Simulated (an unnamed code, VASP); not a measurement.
**One calculation of Al3GaN4, two programs**

```xyz
8
Lattice="3.3522 -4.7408 0.0000 3.3522 4.7408 0.0000 0.0000 0.0000 3.3522" Properties=species:S:1:pos:R:3 pbc="T T T"
Al    0.0000    0.0000    0.0000
Al    1.6761    2.3704    1.6761
Al    1.6761   -2.3704    1.6761
Ga    3.3522    0.0000    0.0000
N     3.3522   -2.3704    0.0000
N     3.3522    2.3704    0.0000
N     5.0283    0.0000    1.6761
N     1.6761    0.0000    1.6761
```

Alike in both runs: task single point; functional PBE; k mesh 4 × 4 × 6; occupations gaussian, width 0.1 eV; collinear spin.

```csv
,VASP,unnamed code
version,VASP 6.6.1,unnamed code
potentials or method,"VASP PAW PBE potentials, release 64 (Al, Ga_d, N), cutoff 520 eV","scalar-relativistic, plane waves, PAW"
valence electrons in the cell,42,42
```

```tsv
	VASP	unnamed code	unnamed code less VASP
gap on the k mesh at the Fermi level (eV)	none	none	-
rms of the force components (eV/Å)	0.189	0.185	-0.0044
net moment per atom (μB)	0.00	0.00	0.000
```

Atom by atom the forces differ by 0.004 eV/Å (rms over components). A gap of «none» marks a metal or a gap that the smearing closes. With one functional, cell and mesh, what is left measures potentials, basis and numerics. The unnamed code's warnings: seeded moment not kept.

How long it took:

- unnamed code: 23 s of wall time on 1 thread of an Intel Xeon at 2.7 GHz, started by `dft run input.yaml --threads 1 --pin off --max-ram 2560MiB --backend cpu --events-out ev --progress --plain --runs-dir out`.

Each run was timed once on a shared host, so it is rough. A time includes anything else that the run computed. The unnamed code was a development build.
